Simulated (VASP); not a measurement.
Here is a VASP 6.6.1 calculation.

Contents of INCAR:

```
SYSTEM = Sc
  PREC = Accurate
  ENCUT = 520
  EDIFF = 1E-6
  ISMEAR = 0
  SIGMA = 0.15
  LREAL = .False.
  LASPH = .True.
  NELM = 60
  ALGO = Normal
  ISIF = 2
  LWAVE = .False.
  LCHARG = .False.
  GGA = PS
  NBANDS = 12
```

File KPOINTS:

```
regular mesh
0
Gamma
  18 18 18
  0 0 0
```

The input POSCAR:

```
Sc
1.0
    0.0000000000      2.3386150000      2.3386150000
    2.3386150000      0.0000000000      2.3386150000
    2.3386150000      2.3386150000      0.0000000000
Sc
1
Direct
    0.0000000000      0.0000000000      0.0000000000
```

Potentials or basis: VASP PAW PBE potentials, release 64 (Sc_sv).

The run is started by

```bash
$ cat potpaw_PBE.64/Sc_sv/POTCAR > POTCAR
$ mpirun -np 1 vasp_std > vasp.out
```

(1) What does it give for the band gap on the k mesh?

(2) Estimate the pressure.

Results:

(1) zero (an odd number of electrons rules out a gap without spin polarisation).

(2) -3.8 GPa.

Caveat: the cell differs from its parent crystal (strain +0.030 along x and y, +0.030 along z); the cell stands under tension; the PAW data sets were made with another functional, which shifts forces and pressure a little.

The PBEsol single point behind this needed 30 s (wall time) on one MPI rank of Intel Xeon 6975P-C (Granite Rapids). The host was shared with other jobs, which can slow a run.
